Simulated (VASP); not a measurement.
# SiGe3 (R3m) in VASP: settings compared

SiGe3 is run at these levels: r2SCAN, PBE; tasks: single point.

Everything below comes from runs of VASP 6.6.1. Logs are shortened: lines on timing, memory, paths and dates and some standing lists are left out, and cuts for length are marked.

## Step 1: The cell of the first run

It takes space group R3m (No. 160, trigonal). Conventional cell: a = 3.968 Å, b = 3.968 Å, c = 19.402 Å, α = 90.00°, β = 90.00°, γ = 120.00°. Si (site symmetry 3m) has 4 Ge at 2.40 to 2.42 Å within 3.2 Å. Ge (site symmetry 3m) has 4 Ge at 2.44 to 2.46 Å within 3.2 Å. Within 3.2 Å of Ge (site symmetry 3m) lie 3 Si at 2.42 Å and 1 Ge at 2.46 Å. Within 3.2 Å of Ge (site symmetry 3m) lie 1 Si at 2.40 Å and 3 Ge at 2.44 Å.

## Step 2: Single point, r2SCAN

The input, POSCAR:

```
SiGe3
1.0
    1.9838896584      1.1453992283      6.4671923426
   -1.9838896584      1.1453992283      6.4671923426
    0.0000000000     -2.2907984566      6.4671923426
Si Ge
1 3
Direct
    1.0000856435      0.0000856435      0.0000856435
    0.5000462168      0.5000462168      0.5000462168
    0.3734068926      0.3734068926      0.3734068926
    0.8764612472      0.8764612472      0.8764612472
```

The input, INCAR.step1:

```
SYSTEM = SiGe3
ALGO = Normal ; EDIFF = 1E-4
ENCUT = 520 ; GGA = PE
ISMEAR = -1 ; LASPH = .True.
LCHARG = .False. ; LREAL = .False.
LWAVE = .True. ; NBANDS = 31
NELM = 100 ; PREC = Accurate
SIGMA = 0.02
```

The input, INCAR.step2:

```
SYSTEM = SiGe3
ALGO = Normal ; EDIFF = 1E-7
ENCUT = 520 ; ISIF = 2
ISMEAR = -1 ; ISTART = 1
LASPH = .True. ; LCHARG = .True.
LELF = .True. ; LMIXTAU = .True.
LREAL = .False. ; LVHAR = .True.
LWAVE = .False. ; METAGGA = R2SCAN
NBANDS = 31 ; NELM = 100
PREC = Accurate ; SIGMA = 0.02
```

The input, KPOINTS:

```
k-points
0
Gamma
  6 6 6
  0 0 0
```

Potentials or basis: VASP PAW PBE potentials, release 64 (Si, Ge_d).

The run is started by

```sh
$ cat potpaw_PBE.64/Si/POTCAR potpaw_PBE.64/Ge_d/POTCAR > POTCAR
$ cp INCAR.step1 INCAR
$ mpirun -np 1 vasp_std > vasp.out
$ cp INCAR.step2 INCAR
$ mpirun -np 1 vasp_std > vasp.out
```

OUTCAR:

```text
SYSTEM = SiGe3
   EDIFF = 1E-7
   ENCUT = 520
   ISIF = 2
   ISMEAR = -1
   ISTART = 1
   LASPH = .True.
   LREAL = .False.
   METAGGA = R2SCAN
   NELM = 100
   PREC = Accurate

 ion  position               nearest neighbor table
   1  0.000  0.000  0.000-   4 2.40   3 2.42   3 2.42   3 2.42
   2  0.500  0.500  0.500-   4 2.44   4 2.44   4 2.44   3 2.46
   3  0.373  0.373  0.373-   1 2.42   1 2.42   1 2.42   2 2.46
   4  0.876  0.876  0.876-   1 2.40   2 2.44   2 2.44   2 2.44

  LATTYP: Found a trigonal (rhomboedric) cell.
 ALAT       =     6.8609280979
 COS(alpha) =     0.8327757385

  Lattice vectors:

 A1 = (   1.9838896584,   1.1453992283,   6.4671923426)
 A2 = (  -1.9838896584,   1.1453992283,   6.4671923426)
 A3 = (   0.0000000000,  -2.2907984566,   6.4671923426)

Analysis of symmetry for initial positions (statically):
=====================================================================
 Subroutine PRICEL returns:
 Original cell was already a primitive cell.

 Routine SETGRP: Setting up the symmetry group for a
 trigonal (rhombohedral) supercell.

 Subroutine GETGRP returns: Found  6 space group operations
 (whereof  6 operations were pure point group operations)
 out of a pool of 12 trial point group operations.

The static configuration has the point symmetry C_3v.

Analysis of symmetry for dynamics (positions and initial velocities):
=====================================================================
 Subroutine PRICEL returns:
 Original cell was already a primitive cell.

 Routine SETGRP: Setting up the symmetry group for a
 trigonal (rhombohedral) supercell.

 Subroutine GETGRP returns: Found  6 space group operations
 (whereof  6 operations were pure point group operations)
 out of a pool of 12 trial point group operations.

The dynamic configuration has the point symmetry C_3v.

 Subroutine INISYM returns: Found  6 space group operations
 (whereof  6 operations are pure point group operations),
 and found     1 'primitive' translations

----------------------------------------------------------------------------------------

                                     Primitive cell

  volume of cell :      88.1742

  direct lattice vectors                    reciprocal lattice vectors
     1.983889658  1.145399228  6.467192343     0.252030146  0.145509673  0.051542202
    -1.983889658  1.145399228  6.467192343    -0.252030146  0.145509673  0.051542202
     0.000000000 -2.290798457  6.467192343     0.000000000 -0.291019345  0.051542202

  length of vectors
     6.860928098  6.860928098  6.860928098     0.295548402  0.295548402  0.295548402

  position of ions in fractional coordinates (direct lattice)
     0.000085644  0.000085644  0.000085644
     0.500046217  0.500046217  0.500046217
     0.373406893  0.373406893  0.373406893
     0.876461247  0.876461247  0.876461247

  ion indices of the primitive-cell ions
   primitive index   ion index
                 1           1
                 2           2
                 3           3
                 4           4

----------------------------------------------------------------------------------------

 KPOINTS: k-points

Automatic generation of k-mesh.
 Grid dimensions read from file:
 generate k-points for:    6    6    6

 Generating k-lattice:

  Cartesian coordinates                     Fractional coordinates (reciprocal lattice)
     0.042005024  0.024251612  0.008590367     0.166666667  0.000000000 -0.000000000
    -0.042005024  0.024251612  0.008590367     0.000000000  0.166666667 -0.000000000
     0.000000000 -0.048503224  0.008590367    -0.000000000 -0.000000000  0.166666667

  Length of vectors
     0.049258067  0.049258067  0.049258067

  Shift w.r.t. Gamma in fractional coordinates (k-lattice)
     0.000000000  0.000000000  0.000000000

 Subroutine IBZKPT returns following result:
 ===========================================

 Found     32 irreducible k-points:

 Following reciprocal coordinates:
            Coordinates               Weight
  0.000000  0.000000  0.000000      1.000000
  0.166667  0.000000  0.000000      6.000000
  0.333333  0.000000  0.000000      6.000000
  0.500000  0.000000  0.000000      3.000000
  0.166667  0.166667  0.000000      6.000000
  0.333333  0.166667  0.000000     12.000000
[... 16 lines left out ...]
  0.500000  0.500000  0.166667      6.000000
 -0.333333  0.500000  0.166667     12.000000
 [... further k-points ...]
   k-points           NKPTS =     32   k-points in BZ     NKDIM =     32   number of bands    NBANDS=     31
   number of dos      NEDOS =    301   number of ions     NIONS =      4
   total plane-waves  NPLWV = 157464
   dimension x,y,z NGX =    54 NGY =   54 NGZ =   54
   dimension x,y,z NGXF=   108 NGYF=  108 NGZF=  108
   ions per type =               1   3
   NGX,Y,Z   is equivalent  to a cutoff of  13.08, 13.08, 13.08 a.u.
   NGXF,Y,Z  is equivalent  to a cutoff of  26.17, 26.17, 26.17 a.u.
 SYSTEM =  SiGe3
   PREC   = accura    normal or accurate (medium, high low for compatibility)
   ISTART =      1    job   : 0-new  1-cont  2-samecut
   ICHARG =      0    charge: 1-file 2-atom 10-const
   ISPIN  =      1    spin polarized calculation?
   LNONCOLLINEAR =      F non collinear calculations
   LSORBIT =      F    spin-orbit coupling
   LASPH  =      T    aspherical Exc in radial PAW
   ENCUT  =  520.0 eV  38.22 Ry    6.18 a.u.  12.76 12.76 12.76*2*pi/ulx,y,z
   NELM   =    100;   NELMIN=  2; NELMDL=  0     # of ELM steps
   EDIFF  = 0.1E-06   stopping-criterion for ELM
   LREAL  =      F    real-space projection
   EDIFFG = 0.1E-05   stopping-criterion for IOM
   NSW    =      0    number of steps for IOM
   IBRION =     -1    ionic relax: 0-MD 1-quasi-New 2-CG
   NFREE  =      0    steps in history (QN), initial steepest desc. (CG)
   ISIF   =      2    stress and relaxation
   ISYM   =      2    0-nonsym 1-usesym 2-fastsym
   POTIM  = 0.5000    time-step for ionic-motion
   TEBEG  =    0.0;   TEEND  =   0.0 temperature during run
   PSTRESS=    0.0 pullay stress
   NELECT =      46.0000    total number of electrons
   NUPDOWN=      -1.0000    fix difference up-down
   EMIN   =  10.00;   EMAX   =-10.00  energy-range for DOS
   EFERMI =   0.00;   METHOD = LEGACY
   ISMEAR =    -1;   SIGMA  =   0.02  broadening in eV -4-tet -1-fermi 0-gaus
   EFERMI_NEDOS =   21; number of points for ismear=-14 and -15
   IALGO  =     38    algorithm
   IMIX   =      4    mixing-type and parameters
     AMIX     =   0.40;   BMIX     =  1.00
     AMIX_MAG =   1.60;   BMIX_MAG =  1.00
  volume/ion in A,a.u.               =      22.04       148.76
  Fermi-wavevector in a.u.,A,eV,Ry     =   1.317893  2.490457 23.631186  1.736843
  Thomas-Fermi vector in A             =   2.447902
   LORBIT       =      0    0 simple, 1 ext, 2 COOP (PROOUT), +10 PAW based schemes
   METAGGA = R2SCAN    functional components
   LHFCALC =     F    Hartree Fock is set to
   AEXX    =    0.0000 exact exchange contribution
   IVDW    =     0    specifies the selected vdW correction
   LEPSILON=     F    determine dielectric tensor
   LRPA    =     F    only Hartree local field effects (RPA)
 non-spin polarized calculation
  energy-cutoff  :      520.00
  volume of cell :       88.17
 maximum number of plane-waves:      2425
 NGX is ok and might be reduce to    54
   NGX = 25   NGY = 25   NGZ = 25

 number of electron      45.9999997 magnetization

 Free energy of the ion-electron system (eV)
  ---------------------------------------------------
  ext. energy  EPLUGINS =         0.00000000
  ---------------------------------------------------
  free energy    TOTEN  =       -50.31561668 eV

  energy without entropy =      -50.31561668  energy(sigma->0) =      -50.31561668

 E-fermi :   5.3233     XC(G=0): -10.5882

 val. band max:        5.0079718199   @ k =   0.0000   0.0000   0.0000
 cond. band min:       5.6454630282   @ k =   0.5000   0.5000   0.0000
 fundamental gap:      0.6374912083
 Fermi energy:         5.3232662990

 k-point     1 :       0.0000    0.0000    0.0000
  band No.  band energies     occupation
      1     -20.3505      2.00000
      2     -20.3505      2.00000
      3     -20.3392      2.00000
      4     -20.2774      2.00000
      5     -20.2774      2.00000
      6     -20.2044      2.00000
[... 23 lines left out ...]
     30       8.8972      0.00000
     31      12.4147      0.00000

 k-point     2 :       0.1667    0.0000    0.0000
  band No.  band energies     occupation
      1     -20.3611      2.00000
      2     -20.3567      2.00000
      3     -20.3302      2.00000
      4     -20.2669      2.00000
      5     -20.2645      2.00000
      6     -20.2046      2.00000
[... 23 lines left out ...]
     30       9.9365      0.00000
     31      12.6415      0.00000

 k-point     3 :       0.3333    0.0000    0.0000
  band No.  band energies     occupation
      1     -20.3644      2.00000
      2     -20.3636      2.00000
      3     -20.3223      2.00000
      4     -20.2605      2.00000
      5     -20.2465      2.00000
      6     -20.2062      2.00000
[... 23 lines left out ...]
     30      11.8384      0.00000
     31      12.0318      0.00000

 k-point     4 :       0.5000    0.0000    0.0000
  band No.  band energies     occupation
      1     -20.3654      2.00000
      2     -20.3624      2.00000
      3     -20.3158      2.00000
      4     -20.2687      2.00000
      5     -20.2401      2.00000
      6     -20.2079      2.00000
[... 635 lines left out ...]
     30      12.1466      0.00000
     31      12.4362      0.00000

 k-point    23 :       0.5000    0.5000    0.1667
  band No.  band energies     occupation
      1     -20.3635      2.00000
      2     -20.3631      2.00000
      3     -20.3236      2.00000
      4     -20.2615      2.00000
      5     -20.2469      2.00000
      6     -20.2036      2.00000
[... 23 lines left out ...]
     30      12.9393      0.00000
     31      13.0130      0.00000

 k-point    24 :      -0.3333    0.5000    0.1667
  band No.  band energies     occupation
      1     -20.3767      2.00000
      2     -20.3608      2.00000
      3     -20.3122      2.00000
      4     -20.2523      2.00000
      5     -20.2395      2.00000
      6     -20.2009      2.00000
[... 23 lines left out ...]
     30      12.6469      0.00000
     31      13.0971      0.00000

 [... further k-points ...]

------------------------ aborting loop because EDIFF is reached ----------------------------------------

  FORCE on cell =-STRESS in cart. coord.  units (eV):
  Direction    XX          YY          ZZ          XY          YZ          ZX
  --------------------------------------------------------------------------------------
  -------------------------------------------------------------------------------------
  Total        0.0011197      0.0011197      0.0063882     -0.0000000      0.0000000      0.0000000
  in kB        0.0203462      0.0203462      0.1160777     -0.0000000      0.0000000      0.0000000
  external PRESSURE =       0.0522567 kB  Pullay stress =       0.0000000 kB

 VOLUME and BASIS-vectors are now :
 -----------------------------------------------------------------------------
  energy-cutoff  :      520.00
  volume of cell :       88.17
      direct lattice vectors                 reciprocal lattice vectors
     1.983889658  1.145399228  6.467192343     0.252030146  0.145509673  0.051542202
    -1.983889658  1.145399228  6.467192343    -0.252030146  0.145509673  0.051542202
     0.000000000 -2.290798457  6.467192343     0.000000000 -0.291019345  0.051542202

 POSITION                                       TOTAL-FORCE (eV/Angst)
 -----------------------------------------------------------------------------------
      0.00000      0.00000      0.00166         0.000000     -0.000000     -0.000772
      0.00000      0.00000      9.70169         0.000000     -0.000000      0.001910
      0.00000      0.00000      7.24468         0.000000     -0.000000     -0.009849
      0.00000      0.00000     17.00473         0.000000      0.000000      0.008710
 -----------------------------------------------------------------------------------
    total drift:                               -0.000000      0.000000     -0.002910

  FREE ENERGIE OF THE ION-ELECTRON SYSTEM (eV)
  ---------------------------------------------------
  free  energy   TOTEN  =       -50.3156166801 eV

  energy  without entropy=      -50.3156166781  energy(sigma->0) =      -50.31561668
```

Run time: 12 min. Hardware: 1 thread of AMD EPYC 9R45 (Zen 5), shared host; peak memory 0.42 GiB.

Results:

```yaml
Free_energy: -50.3156 eV
Pressure: 0.0 GPa
Largest_force: 0.010 eV/Å
Band_gap_on_the_k_mesh: 0.64 eV (least direct gap 0.67 eV)
```

Forces on the atoms (eV/Å):
```
Si   0.000  0.000 -0.001
Ge   0.000  0.000  0.002
Ge   0.000  0.000 -0.010
Ge   0.000  0.000  0.009
```

Levels at points of the mesh, in eV from the valence-band top:
| k point | band 21 | band 22 | band 23 | band 24 | band 25 | band 26 |
| --- | --- | --- | --- | --- | --- | --- |
| (0.00, 0.00, 0.00) | -0.02 | 0.00 | 0.00 | 0.67 | 1.30 | 2.65 |
| (0.50, 0.00, 0.00) | -3.78 | -2.62 | -2.38 | 1.49 | 1.88 | 4.60 |
| (0.50, 0.50, 0.00) | -3.18 | -1.44 | -1.44 | 0.64 | 0.91 | 1.15 |
| (0.50, 0.50, 0.50) | -1.11 | -0.76 | -0.76 | 1.23 | 1.30 | 3.57 |

Caveat: the PAW data sets were made with another functional, which shifts forces and pressure a little.

## Step 3: Single point, PBE

The input, INCAR:

```
SYSTEM = SiGe3
PREC = Accurate ; ENCUT = 520
EDIFF = 1E-6 ; ISMEAR = -1
SIGMA = 0.02 ; LREAL = .False.
LASPH = .True. ; NELM = 100
ALGO = Normal ; ISIF = 2
LWAVE = .False. ; LCHARG = .False.
GGA = PE ; NBANDS = 31
```

The input, KPOINTS:

```
Automatic mesh
0
Gamma
  8 8 8
  0 0 0
```

POSCAR is that of step 2.

Potentials or basis: VASP PAW PBE potentials, release 64 (Si, Ge_d).

The run is started by

```sh
$ cat potpaw_PBE.64/Si/POTCAR potpaw_PBE.64/Ge_d/POTCAR > POTCAR
$ mpirun -np 1 vasp_std > vasp.out
```

It took 4.8 min on 1 thread of AMD EPYC 9R45 (Zen 5), shared host; peak memory 0.43 GiB.

It converged, with:

```
Free energy            : -18.8774 eV
Pressure               : 2.6 GPa
Largest force          : 0.065 eV/Å
Band gap on the k mesh : 0.39 eV (least direct gap 0.39 eV)
```

Forces in eV/Å, atoms in the order of the input:
```
Si   0.000  0.000 -0.002
Ge   0.000  0.000 -0.011
Ge   0.000  0.000 -0.052
Ge   0.000  0.000  0.065
```

Stress tensor (GPa, compression positive):
```
2.52 0.00 0.00
0.00 2.52 0.00
0.00 0.00 2.68
```

Levels at points of the mesh, in eV from the valence-band top:
```tsv
k point	band 20	band 21	band 22	band 23	band 24	band 25	band 26	band 27
(0.00, 0.00, 0.00)	-1.41	-0.04	0.00	0.00	0.39	0.88	2.48	2.48
(0.50, 0.00, 0.00)	-3.72	-3.65	-2.49	-2.26	1.25	1.63	4.25	4.44
(0.50, 0.50, 0.00)	-3.05	-3.03	-1.37	-1.36	0.39	0.69	0.91	3.62
(0.50, 0.50, 0.50)	-1.06	-1.06	-0.71	-0.71	0.94	1.03	3.33	3.33
```

## Step 4: Single point, PBE

This run uses another cell than the first one, of 22.87 Å³/atom.

The input, INCAR:

```
SYSTEM = SiGe3
PREC = Accurate
ENCUT = 520
EDIFF = 1E-7
ISMEAR = -1
SIGMA = 0.02
LREAL = .False.
LASPH = .True.
NELM = 80
ALGO = Normal
ISIF = 2
LWAVE = .False.
LCHARG = .False.
GGA = PE
NBANDS = 31
```

KPOINTS is that of step 3.

The input, POSCAR:

```
SiGe3
1.0
    2.0072949375      1.1589122725      6.5537308715
   -2.0072949375      1.1589122725      6.5537308715
    0.0000000000     -2.3178245450      6.5537308715
Si Ge
1 3
Direct
    1.0000089734      0.0000089734      0.0000089734
    0.5000418458      0.5000418458      0.5000418458
    0.3732519592      0.3732519592      0.3732519592
    0.8766972217      0.8766972217      0.8766972217
```

The run is started by

```sh
$ cat potpaw_PBE.64/Si/POTCAR potpaw_PBE.64/Ge_d/POTCAR > POTCAR
$ mpirun -np 1 vasp_std > vasp.out
```

It took 5.6 min on 1 thread of AMD EPYC 9R45 (Zen 5), shared host; peak memory 0.43 GiB.

Results (log left out):

```
Free energy            : -18.9033 eV
Pressure               : -0.1 GPa
Largest force          : 0.005 eV/Å
Band gap on the k mesh : 0.22 eV
```

Forces on the atoms (eV/Å):
```
Si   0.000  0.000 -0.001
Ge   0.000  0.000 -0.002
Ge   0.000  0.000 -0.003
Ge   0.000  0.000  0.005
```

Levels at points of the mesh, in eV from the valence-band top:
```tsv
k point	band 21	band 22	band 23	band 24	band 25	band 26
(0.00, 0.00, 0.00)	-0.06	0.00	0.00	0.22	0.59	2.46
(0.50, 0.00, 0.00)	-3.52	-2.42	-2.16	1.26	1.64	4.12
(0.50, 0.50, 0.00)	-2.92	-1.33	-1.32	0.28	0.73	0.91
(0.50, 0.50, 0.50)	-1.03	-0.67	-0.67	0.80	0.91	3.29
```

(Part 1 of 2 ends here.)
